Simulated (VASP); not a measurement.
Runs of VASP 6.6.1 on MnO2. The structure is tetragonal, space group P4_2/mnm (No. 136). The conventional cell has a = 4.396 Å, b = 4.396 Å, c = 2.871 Å, α = 90.00°, β = 90.00°, γ = 90.00°. Mn (site symmetry mmm) has 6 O at 1.88 to 1.89 Å within 2.5 Å. Within 2.5 Å of O (site symmetry m2m) lie 3 Mn at 1.88 to 1.89 Å and 1 O at 2.46 Å. 

```csv
potentials or basis,spin,fixed moment (μB),cutoff (eV),pressure (GPa),moment (μB),largest force (eV/Å)
"VASP PAW PBE potentials, release 64 (Mn_pv, O)","collinear, ferromagnetic start",2.0,520,(a),2.00,0.33
"VASP PAW PBE potentials, release 64 (Mn_pv, O)","collinear, ferromagnetic start",10.0,520,54.4,10.00,1.20
"VASP PAW PBE potentials, release 64 (Mn_sv, O)","collinear, zero start",0.0,700,-3.3,0.00,0.46
"VASP PAW PBE potentials, release 64 (Mn_pv, O)","collinear, ferromagnetic start",6.0,520,11.5,6.00,0.43
```

Alike in all rows: task single point; level PBE+U; Mn d U = 3.9 eV; cell as given; k mesh 5 × 5 × 8; smearing gaussian 0.05 eV.

Fill in the values left out.

(a) 7.1.

Caveats: the total moment is fixed, so each spin has its own Fermi level and the state may be an excited one (at least some runs); the run started ferromagnetic, and an antiferromagnetic order may lie lower in energy (at least some runs); the cell stands under pressure (at least some runs); the stress differs along the axes, from 49 to 66 GPa (at least some runs); forces of over 1 eV/Å act on the atoms, so gaps and moduli don't describe the material at rest (at least some runs); the stress differs along the axes, from -7 to 3 GPa (at least some runs); the total moment is fixed, so each spin has its own Fermi level (at least some runs).

The runs don't all hold the same shells in valence.

Cost: 4 timed runs behind this (PBE+U single point; inputs of 6 atoms) took 2.5 to 5 min of wall time each, on one MPI rank of AMD EPYC 9755 or Intel Xeon Platinum 8488C (Sapphire Rapids). Launch command: `mpirun -np 1 vasp_std > vasp.out`. The hosts were shared, so the times are rough.
